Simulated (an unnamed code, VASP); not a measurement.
# BaO: VASP beside the unnamed code

The input INCAR:

```
SYSTEM = BaO
  PREC = Accurate
  ENCUT = 520
  EDIFF = 1E-6
  ISMEAR = 0
  SIGMA = 0.05
  LREAL = .FALSE.
  LASPH = .TRUE.
  NELM = 120
  ALGO = Normal
  ISIF = 2
  LWAVE = .FALSE.
  LCHARG = .FALSE.
  LDIPOL = .TRUE.
  IDIPOL = 3
  DIPOL = 0.5 0.5 0.339
  GGA = PE
  NBANDS = 42
  GGA_COMPAT = .FALSE.
  NELMDL = -8
```

The input KPOINTS:

```
Automatic mesh
0
G
  8 8 1
  0 0 0
```

The input POSCAR:

```
BaO
1.0
    3.9414296023      0.0000000000      0.0000000000
    0.0000000000      3.9414296023      0.0000000000
    0.0000000000      0.0000000000     29.9404672720
Ba O
4 4
Direct
    0.0000000000      0.0000000000      0.2007849912
    0.5000000000      0.5000000000      0.2919655560
    1.0000000000      1.0000000000      0.3867444648
    0.5000000000      0.5000000000      0.4785229873
    0.5000000000      0.5000000000      0.2063836162
    0.0000000000      1.0000000000      0.2875204845
    0.5000000000      0.5000000000      0.3903388895
    0.0000000000      1.0000000000      0.4723977480
```

Input for the unnamed code:

```yaml
crystal:
  lattice:
    - [3.9414296023, 0.0, 0.0]
    - [0.0, 3.9414296023, 0.0]
    - [0.0, 0.0, 29.940467272]
  atoms:
    - { symbol: Ba, position: [0.0, 0.0, 0.2007849912] }
    - { symbol: O, position: [0.5, 0.5, 0.2063836162] }
    - { symbol: Ba, position: [0.5, 0.5, 0.291965556] }
    - { symbol: O, position: [0.0, 1.0, 0.2875204845] }
    - { symbol: Ba, position: [1.0, 1.0, 0.3867444648] }
    - { symbol: O, position: [0.5, 0.5, 0.3903388895] }
    - { symbol: Ba, position: [0.5, 0.5, 0.4785229873] }
    - { symbol: O, position: [0.0, 1.0, 0.472397748] }
basis:
  ecutwfc: 420
kpoints:
  mp_grid: { grid: [8, 8, 1] }
hamiltonian:
  xc: pbe
  pseudopotentials: { kind: paw, paw: { folder: soft_1 } }
scf:
  occupations: { method: gaussian, width: 0.05 }
  n_extra_bands: 8
  max_iter: 160
output:
  forces: true
  eigenvalues: true
efield:
  axis: 3
  dipole_correction: true
```

Alike in both runs: task single point; functional PBE; k mesh 8 × 8 × 1; occupations gaussian, width 0.05 eV; no spin polarisation.

|  | VASP | unnamed code |
| --- | --- | --- |
| version | VASP 6.6.1 | unnamed code |
| potentials or method | VASP PAW PBE potentials, release 64 (Ba_sv, O) | scalar-relativistic, plane waves, PAW |
| plane-wave cutoff (eV) | 520 | 420 |
| valence electrons in the cell | 64 | 64 |

```csv
,VASP,unnamed code,unnamed code less VASP
gap on the k mesh at the Fermi level (eV),1.89,1.92,+0.028
least direct gap on the mesh (eV),1.97,2.03,+0.065
rms of the force components (eV/Å),0.085,0.064,-0.0210
```

The functional is the same, so the differences come from potentials, cutoffs and numerics.

Spin-orbit coupling is off throughout.

Cost of the runs:

- unnamed code: 16 s of wall time on 4 threads of an Arm Neoverse V1, started by `dft run input.yaml --threads 4 --pin off --max-ram 12288MiB --backend cpu --events-out ev --progress --plain --runs-dir out`.

Each run was timed once on a shared host, so it is rough. A run may also have computed things that aren't shown. The unnamed code was a development build.
